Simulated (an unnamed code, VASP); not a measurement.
# One calculation of ZnS, two programs

```
Zn S
1.0
     3.80672    0.00000    0.00000
    -1.90336    3.29672    0.00000
     0.00000    0.00000   12.49147
Zn S
4 4
Direct
  0.31868 0.65594 0.00269
  0.34798 0.67739 0.50269
  0.66667 0.33333 0.25269
  0.66667 0.33333 0.75269
  0.33271 0.66621 0.18981
  0.33395 0.66712 0.68981
  0.67983 0.34297 0.43981
  0.65351 0.32370 0.93981
```

Change from the starting cell: mode 4 (57.7 1/cm) frozen in, largest displacement +0.050 Å.

Alike in both runs: task single point; functional r2SCAN; k mesh 6 × 6 × 2; occupations gaussian, width 0.05 eV; no spin polarisation.

|  | VASP | unnamed code |
| --- | --- | --- |
| version | VASP 6.6.1 | unnamed code |
| potentials or method | VASP PAW PBE potentials, release 64 (Zn, S) | scalar-relativistic, plane waves, PAW |
| plane-wave cutoff (eV) | 520 | 500 |
| valence electrons in the cell | 72 | 72 |

```tsv
	VASP	unnamed code	unnamed code less VASP
gap on the k mesh at the Fermi level (eV)	2.78	2.77	-0.010
least direct gap on the mesh (eV)	2.78	2.77	-0.010
pressure (GPa)	0.0	0.0	-0.04
rms of the force components (eV/Å)	0.013	0.013	0.0000
```

VASP's potentials were made for PBE, not for r2SCAN. Atom by atom the forces differ by 0.006 eV/Å (rms over components).

Run times:

|  | VASP | unnamed code |
| --- | --- | --- |
| wall time | not given | 30 s |
| run on | 1 core | 2 threads |
| processor | AMD EPYC 9755 | Arm Neoverse V2 |
| launch command | `mpirun -np 1 vasp_std > vasp.out` | `dft run input.yaml --threads 2 --pin off --max-ram 5120MiB --backend cpu --events-out ev --progress --plain --runs-dir out` |

Each time is that of a single run on a host shared with other jobs, which can slow it. A run may also have computed things that aren't shown. The unnamed code was a development build. These times show the scale of the cost.
